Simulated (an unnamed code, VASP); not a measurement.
# Two plane-wave programs on In

File INCAR:

```
PREC = Accurate
ENCUT = 520
EDIFF = 1E-6
ISMEAR = -1
SIGMA = 0.1
LREAL = False
LASPH = True
NELM = 100
ALGO = Normal
ISIF = 2
LWAVE = False
LCHARG = False
GGA = PS
NBANDS = 34
```

The input KPOINTS:

```
regular mesh
0
Gamma
  12 12 4
```

The input POSCAR:

```
In
1.0
    3.4410906605      0.0000000000      0.0000000000
   -1.7205453302      2.9800719288      0.0000000000
    0.0000000000      0.0000000000     11.1724189201
In
4
Direct
    0.0000000000      1.0000000000      0.0000000000
    0.0000000000      1.0000000000      0.5000000000
    0.3333333333      0.6666666667      0.2500000000
    0.6666666667      0.3333333333      0.7500000000
```

Input for the unnamed code:

```yaml
crystal:
  lattice:
    - [3.4410906605, 0.0, 0.0]
    - [-1.7205453302, 2.9800719288, 0.0]
    - [0.0, 0.0, 11.1724189201]
  atoms:
    - { symbol: In, position: [0.0, 1.0, 0.0] }
    - { symbol: In, position: [0.0, 1.0, 0.5] }
    - { symbol: In, position: [0.3333333333, 0.6666666667, 0.25] }
    - { symbol: In, position: [0.6666666667, 0.3333333333, 0.75] }
hamiltonian:
  xc: pbesol
  pseudopotentials:
    kind: paw
    paw:
      In: "pseudopotentials/In.paw"
basis:
  ecutwfc: 420
  fft_grid_basis: typed
kpoints:
  mp_grid: { grid: [12, 12, 4], shift: [0, 0, 0] }
magnetization:
  spin_polarized: false
scf:
  occupations: { method: fermi_dirac, width: 0.1 }
  lower_state_search: "off"
output:
  stress: true
```

Alike in both runs: task single point; functional PBEsol; k mesh 12 × 12 × 4; occupations fermi-dirac, width 0.1 eV; no spin polarisation.

|  | VASP | unnamed code |
| --- | --- | --- |
| version | VASP 6.6.1 | unnamed code |
| potentials or method | VASP PAW PBE potentials, release 64 (In_d) | plane waves (420 eV) with PAW, scalar-relativistic |
| plane-wave cutoff (eV) | 520 | 420 |
| valence electrons in the cell | 52 | 52 |

|  | VASP | unnamed code | unnamed code less VASP |
| --- | --- | --- | --- |
| pressure (GPa) | -3.8 | -3.7 | +0.04 |

VASP's potentials were made for PBE, not for PBEsol, and the unnamed code warns of the same on its side.

Time and hardware:

- unnamed code: 5.9 s of wall time on 2 threads of an Arm Neoverse V2, started by `dft run input.yaml --threads 2 --pin off --max-ram 5120MiB --backend cpu --events-out ev --progress --plain --runs-dir out`.

Each time is that of a single run on a host shared with other jobs, which can slow it. A run may also have computed things that aren't shown. The unnamed code was a development build.
